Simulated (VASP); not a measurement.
# TiW2N3 (P-62m) in VASP: single point with PBE

Aim: the single point of TiW2N3 with PBE.

Everything below comes from runs of VASP 6.6.1. Logs are shortened: lines on timing, memory, paths and dates and some standing lists are left out, and cuts for length are marked.

### Step 1. The cell of the first run

It takes space group P-62m (No. 189, hexagonal). The conventional cell has a = 4.974 Å, b = 4.974 Å, c = 2.814 Å, α = 90.00°, β = 90.00°, γ = 120.00°. Within 2.9 Å of Ti (site symmetry -62m) lie 6 N at 2.17 Å and 2 Ti at 2.81 Å and 6 W at 2.87 Å. W (site symmetry -6) has 6 N at 2.18 Å and 5 W at 2.81 to 2.87 Å and 3 Ti at 2.87 Å within 2.9 Å. Within 2.9 Å of N (site symmetry m2m) lie 2 Ti at 2.17 Å and 4 W at 2.18 Å and 8 N at 2.81 to 2.88 Å.

### Step 2. Single point, PBE

POSCAR reads:

```
TiW2N3
1.0
    4.9744197908      0.0000000000      0.0000000000
   -2.4872098954      4.3079739079      0.0000000000
    0.0000000000      0.0000000000      2.8143649000
Ti W N
1 2 3
Direct
    0.0000000000      0.0000000000      0.5000000000
    0.6666666667      0.3333333333      0.5000000000
    0.3333333333      0.6666666667      0.5000000000
    0.6675790000      0.0000000000      0.0000000000
    0.3324210000      0.3324210000      0.0000000000
    0.0000000000      0.6675790000      0.0000000000
```

INCAR.step1 reads:

```
SYSTEM = TiW2N3
  ALGO = Fast
  EDIFF = 1E-6
  ENCUT = 520
  GGA = PE
  ISIF = 2
  ISMEAR = 0
  LASPH = .True.
  LCHARG = .True.
  LMAXMIX = 4
  LREAL = .False.
  LWAVE = .False.
  NBANDS = 36
  NELM = 60
  PREC = Accurate
  SIGMA = 0.1
```

KPOINTS.step1 reads:

```
k-points
0
Gamma
  12 12 14
  0 0 0
```

INCAR.step2 reads:

```
SYSTEM = TiW2N3
  ALGO = Fast
  EDIFF = 1E-6
  ENCUT = 520
  GGA = PE
  ICHARG = 11
  ISIF = 2
  ISMEAR = -5
  LASPH = .True.
  LCHARG = .False.
  LMAXMIX = 4
  LORBIT = 10
  LREAL = .False.
  LWAVE = .False.
  NEDOS = 2001
  NELM = 60
  PREC = Accurate
  SIGMA = 0.1
```

KPOINTS.step2 reads:

```
k-points
0
Gamma
  18 18 21
  0 0 0
```

Potentials or basis: VASP PAW PBE potentials, release 64 (Ti_sv, W_sv, N).

The run is started by

```bash
cat potpaw_PBE.64/Ti_sv/POTCAR potpaw_PBE.64/W_sv/POTCAR potpaw_PBE.64/N/POTCAR > POTCAR
cp INCAR.step1 INCAR
cp KPOINTS.step1 KPOINTS
mpirun -np 1 vasp_std > vasp.out
cp INCAR.step2 INCAR
cp KPOINTS.step2 KPOINTS
mpirun -np 1 vasp_std > vasp.out
```

OUTCAR:

```text
SYSTEM = TiW2N3
   EDIFF = 1E-6
   ENCUT = 520
   GGA = PE
   ICHARG = 11
   ISIF = 2
   ISMEAR = -5
   LASPH = .True.
   LORBIT = 10
   LREAL = .False.
   NELM = 60
   PREC = Accurate

 ion  position               nearest neighbor table
   1  0.000  0.000  0.500-   5 2.17   6 2.17   5 2.17   6 2.17   4 2.17   4 2.17   2 2.87   3 2.87
                             3 2.87   2 2.87   2 2.87   3 2.87
   2  0.667  0.333  0.500-   4 2.18   4 2.18   6 2.18   6 2.18   5 2.18   5 2.18   3 2.87   3 2.87
                             1 2.87   1 2.87   1 2.87   3 2.87
   3  0.333  0.667  0.500-   6 2.18   6 2.18   4 2.18   4 2.18   5 2.18   5 2.18   2 2.87   2 2.87
                             1 2.87   1 2.87   1 2.87   2 2.87
   4  0.668  0.000  0.000-   1 2.17   1 2.17   2 2.18   2 2.18   3 2.18   3 2.18
   5  0.332  0.332  0.000-   1 2.17   1 2.17   3 2.18   3 2.18   2 2.18   2 2.18
   6  0.000  0.668  0.000-   1 2.17   1 2.17   3 2.18   3 2.18   2 2.18   2 2.18

  LATTYP: Found a hexagonal cell.
 ALAT       =     4.9744197908
 C/A-ratio  =     0.5657674700

  Lattice vectors:

 A1 = (   4.9744197908,   0.0000000000,   0.0000000000)
 A2 = (  -2.4872098954,   4.3079739079,   0.0000000000)
 A3 = (   0.0000000000,   0.0000000000,   2.8143649000)

Analysis of symmetry for initial positions (statically):
=====================================================================
 Subroutine PRICEL returns:
 Original cell was already a primitive cell.

 Routine SETGRP: Setting up the symmetry group for a
 hexagonal supercell.

 Subroutine GETGRP returns: Found 12 space group operations
 (whereof 12 operations were pure point group operations)
 out of a pool of 24 trial point group operations.

The static configuration has the point symmetry D_3h.

Analysis of symmetry for dynamics (positions and initial velocities):
=====================================================================
 Subroutine PRICEL returns:
 Original cell was already a primitive cell.

 Routine SETGRP: Setting up the symmetry group for a
 hexagonal supercell.

 Subroutine GETGRP returns: Found 12 space group operations
 (whereof 12 operations were pure point group operations)
 out of a pool of 24 trial point group operations.

The dynamic configuration has the point symmetry D_3h.

 Subroutine INISYM returns: Found 12 space group operations
 (whereof 12 operations are pure point group operations),
 and found     1 'primitive' translations

----------------------------------------------------------------------------------------

                                     Primitive cell

  volume of cell :      60.3109

  direct lattice vectors                    reciprocal lattice vectors
     4.974419791  0.000000000  0.000000000     0.201028470  0.116063841  0.000000000
    -2.487209895  4.307973908  0.000000000     0.000000000  0.232127683  0.000000000
     0.000000000  0.000000000  2.814364900     0.000000000  0.000000000  0.355319952

  length of vectors
     4.974419791  4.974419791  2.814364900     0.232127683  0.232127683  0.355319952

  position of ions in fractional coordinates (direct lattice)
     0.000000000  0.000000000  0.500000000
     0.666666667  0.333333333  0.500000000
     0.333333333  0.666666667  0.500000000
     0.667579000  0.000000000  0.000000000
     0.332421000  0.332421000  0.000000000
     0.000000000  0.667579000  0.000000000

  ion indices of the primitive-cell ions
   primitive index   ion index
                 1           1
                 2           2
                 3           3
                 4           4
                 5           5
                 6           6

----------------------------------------------------------------------------------------

 KPOINTS: k-points

Automatic generation of k-mesh.
 Grid dimensions read from file:
 generate k-points for:   18   18   21

 Generating k-lattice:

  Cartesian coordinates                     Fractional coordinates (reciprocal lattice)
     0.011168248  0.006447991  0.000000000     0.055555556 -0.000000000  0.000000000
     0.000000000  0.012895982  0.000000000     0.000000000  0.055555556  0.000000000
     0.000000000  0.000000000  0.016919998     0.000000000  0.000000000  0.047619048

  Length of vectors
     0.012895982  0.012895982  0.016919998

  Shift w.r.t. Gamma in fractional coordinates (k-lattice)
     0.000000000  0.000000000  0.000000000

 TETIRR: Found   6759 inequivalent tetrahedra from    40824

 Subroutine IBZKPT returns following result:
 ===========================================

 Found    407 irreducible k-points:

 Following reciprocal coordinates:
            Coordinates               Weight
  0.000000  0.000000  0.000000      1.000000
  0.055556  0.000000  0.000000      6.000000
  0.111111  0.000000  0.000000      6.000000
  0.166667  0.000000  0.000000      6.000000
  0.222222  0.000000  0.000000      6.000000
  0.277778  0.000000  0.000000      6.000000
[... 16 lines left out ...]
  0.333333  0.111111  0.000000     12.000000
  0.388889  0.111111  0.000000     12.000000
 [... further k-points ...]
   k-points           NKPTS =    407   k-points in BZ     NKDIM =    407   number of bands    NBANDS=     33
   number of dos      NEDOS =   2001   number of ions     NIONS =      6
   total plane-waves  NPLWV =  38400
   dimension x,y,z NGX =    40 NGY =   40 NGZ =   24
   dimension x,y,z NGXF=    80 NGYF=   80 NGZF=   48
   ions per type =               1   2   3
   NGX,Y,Z   is equivalent  to a cutoff of  13.37, 13.37, 14.18 a.u.
   NGXF,Y,Z  is equivalent  to a cutoff of  26.74, 26.74, 28.35 a.u.
 SYSTEM =  TiW2N3
   PREC   = accura    normal or accurate (medium, high low for compatibility)
   ISTART =      0    job   : 0-new  1-cont  2-samecut
   ICHARG =     11    charge: 1-file 2-atom 10-const
   ISPIN  =      1    spin polarized calculation?
   LNONCOLLINEAR =      F non collinear calculations
   LSORBIT =      F    spin-orbit coupling
   LASPH  =      T    aspherical Exc in radial PAW
   ENCUT  =  520.0 eV  38.22 Ry    6.18 a.u.   9.25  9.25  5.23*2*pi/ulx,y,z
   NELM   =     60;   NELMIN=  2; NELMDL=  0     # of ELM steps
   EDIFF  = 0.1E-05   stopping-criterion for ELM
   LREAL  =      F    real-space projection
   EDIFFG = 0.1E-04   stopping-criterion for IOM
   NSW    =      0    number of steps for IOM
   IBRION =     -1    ionic relax: 0-MD 1-quasi-New 2-CG
   NFREE  =      0    steps in history (QN), initial steepest desc. (CG)
   ISIF   =      2    stress and relaxation
   ISYM   =      2    0-nonsym 1-usesym 2-fastsym
   POTIM  = 0.5000    time-step for ionic-motion
   TEBEG  =    0.0;   TEEND  =   0.0 temperature during run
   PSTRESS=    0.0 pullay stress
   NELECT =      55.0000    total number of electrons
   NUPDOWN=      -1.0000    fix difference up-down
   EMIN   =  10.00;   EMAX   =-10.00  energy-range for DOS
   EFERMI =   0.00;   METHOD = LEGACY
   ISMEAR =    -5;   SIGMA  =   0.10  broadening in eV -4-tet -1-fermi 0-gaus
   EFERMI_NEDOS =   21; number of points for ismear=-14 and -15
   IALGO  =     68    algorithm
   IMIX   =      4    mixing-type and parameters
     AMIX     =   0.40;   BMIX     =  1.00
     AMIX_MAG =   1.60;   BMIX_MAG =  1.00
  volume/ion in A,a.u.               =      10.05        67.83
  Fermi-wavevector in a.u.,A,eV,Ry     =   1.587561  3.000055 34.291443  2.520350
  Thomas-Fermi vector in A             =   2.686700
   LORBIT       =     10    0 simple, 1 ext, 2 COOP (PROOUT), +10 PAW based schemes
   GGA     = PE    functional components
   LHFCALC =     F    Hartree Fock is set to
   AEXX    =    0.0000 exact exchange contribution
   IVDW    =     0    specifies the selected vdW correction
   LEPSILON=     F    determine dielectric tensor
   LRPA    =     F    only Hartree local field effects (RPA)
 non-spin polarized calculation
 RMM-DIIS sequential band-by-band and
 Fermi weights with tetrahedron method with Bloechl corrections
  energy-cutoff  :      520.00
  volume of cell :       60.31
 maximum number of plane-waves:      1646
 NGX is ok and might be reduce to    40

 number of electron      55.0000008 magnetization

 Free energy of the ion-electron system (eV)
  ---------------------------------------------------
  ext. energy  EPLUGINS =         0.00000000
  ---------------------------------------------------
  free energy    TOTEN  =       -63.25115418 eV

  energy without entropy =      -63.25115418  energy(sigma->0) =      -63.25115418

 E-fermi :  12.4480     XC(G=0): -13.5944

 val. band max:       12.4798145117   @ k =   0.2222   0.0556   0.0000
 cond. band min:      12.4093352000   @ k =   0.0000   0.0000   0.0476
 fundamental gap:     -0.0704793118
 Fermi energy:        12.4480236154

 k-point     1 :       0.0000    0.0000    0.0000
  band No.  band energies     occupation
      1     -63.2859      2.00000
      2     -63.2352      2.00000
      3     -45.1944      2.00000
      4     -27.6943      2.00000
      5     -27.6943      2.00000
      6     -27.4004      2.00000
[... 25 lines left out ...]
     32      13.5396      0.00000
     33      13.5412      0.00000

 k-point     2 :       0.0556    0.0000    0.0000
  band No.  band energies     occupation
      1     -63.2855      2.00000
      2     -63.2355      2.00000
      3     -45.1944      2.00000
      4     -27.6958      2.00000
      5     -27.6923      2.00000
      6     -27.3998      2.00000
[... 25 lines left out ...]
     32      13.6411      0.00000
     33      13.6941      0.00000

 k-point     3 :       0.1111    0.0000    0.0000
  band No.  band energies     occupation
      1     -63.2845      2.00000
      2     -63.2365      2.00000
      3     -45.1944      2.00000
      4     -27.7001      2.00000
      5     -27.6863      2.00000
      6     -27.3979      2.00000
[... 25 lines left out ...]
     32      13.8530      0.00000
     33      14.3157      0.00000

 k-point     4 :       0.1667    0.0000    0.0000
  band No.  band energies     occupation
      1     -63.2829      2.00000
      2     -63.2381      2.00000
      3     -45.1945      2.00000
      4     -27.7065      2.00000
      5     -27.6764      2.00000
      6     -27.3949      2.00000
[... 25 lines left out ...]
     32      14.0834      0.00000
     33      14.5239      0.00000

 k-point     5 :       0.2222    0.0000    0.0000
  band No.  band energies     occupation
      1     -63.2807      2.00000
      2     -63.2403      2.00000
      3     -45.1946      2.00000
      4     -27.7141      2.00000
      5     -27.6628      2.00000
      6     -27.3908      2.00000
[... 604 lines left out ...]
 k-point    22 :       0.2778    0.1111    0.0000
  band No.  band energies     occupation
      1     -63.2743      2.00000
      2     -63.2468      2.00000
      3     -45.1948      2.00000
      4     -27.7314      2.00000
      5     -27.6188      2.00000
      6     -27.3790      2.00000
[... 25 lines left out ...]
     32      14.0266      0.00000
     33      14.8556      0.00000

 k-point    23 :       0.3333    0.1111    0.0000
  band No.  band energies     occupation
      1     -63.2714      2.00000
      2     -63.2497      2.00000
      3     -45.1948      2.00000
      4     -27.7368      2.00000
      5     -27.5992      2.00000
      6     -27.3736      2.00000
[... 25 lines left out ...]
     32      13.9260      0.00000
     33      14.3833      0.00000

 k-point    24 :       0.3889    0.1111    0.0000
  band No.  band energies     occupation
      1     -63.2690      2.00000
      2     -63.2521      2.00000
      3     -45.1949      2.00000
      4     -27.7402      2.00000
      5     -27.5837      2.00000
      6     -27.3891      2.00000
[... 25 lines left out ...]
     32      13.8169      0.00000
     33      15.0806      0.00000

 [... further k-points ...]

------------------------ aborting loop because EDIFF is reached ----------------------------------------

  FORCE on cell =-STRESS in cart. coord.  units (eV):
  Direction    XX          YY          ZZ          XY          YZ          ZX
  --------------------------------------------------------------------------------------
  -------------------------------------------------------------------------------------
  Total        0.3600561      0.3600561      0.5775852      0.0000000      0.0000000      0.0000000
  in kB        9.5649961      9.5649961     15.3437224      0.0000000      0.0000000      0.0000000
  external PRESSURE =      11.4912382 kB  Pullay stress =       0.0000000 kB

 VOLUME and BASIS-vectors are now :
 -----------------------------------------------------------------------------
  energy-cutoff  :      520.00
  volume of cell :       60.31
      direct lattice vectors                 reciprocal lattice vectors
     4.974419791  0.000000000  0.000000000     0.201028470  0.116063841  0.000000000
    -2.487209895  4.307973908  0.000000000     0.000000000  0.232127683  0.000000000
     0.000000000  0.000000000  2.814364900     0.000000000  0.000000000  0.355319952

 POSITION                                       TOTAL-FORCE (eV/Angst)
 -----------------------------------------------------------------------------------
      0.00000      0.00000      1.40718        -0.000000     -0.000000      0.000000
      2.48721      1.43599      1.40718        -0.000000      0.000000      0.000000
     -0.00000      2.87198      1.40718        -0.000000     -0.000000      0.000000
      3.32082      0.00000      0.00000         0.032412     -0.000000      0.000000
      0.82680      1.43206      0.00000        -0.016206     -0.028070      0.000000
     -1.66041      2.87591      0.00000        -0.016206      0.028070      0.000000
 -----------------------------------------------------------------------------------
    total drift:                                0.000000      0.000000     -0.000000

  FREE ENERGIE OF THE ION-ELECTRON SYSTEM (eV)
  ---------------------------------------------------
  free  energy   TOTEN  =       -63.2511541757 eV

  energy  without entropy=      -63.2511541757  energy(sigma->0) =      -63.25115418

 total charge

# of ion       s       p       d       tot
------------------------------------------
    1        2.178   6.215   2.050  10.443
    2        2.318   6.375   3.399  12.092
    3        2.318   6.375   3.399  12.092
    4        1.234   2.486   0.000   3.721
    5        1.234   2.486   0.000   3.721
    6        1.234   2.486   0.000   3.721
--------------------------------------------------
tot         10.518  26.424   8.847  45.788
```

It took 37 min on 1 thread of Oxide Virtual Turin-like, shared host; peak memory 0.74 GiB.

Results:

```yaml
Valence_electrons_inside_the_program's_atomic_spheres: Ti 10.44; W 12.09; N 3.72
```

Caveat: spin-orbit coupling is left out, which moves the levels of the heavy elements; an odd number of electrons without spin polarisation forces a metal; a magnetic or distorted state may lie lower.
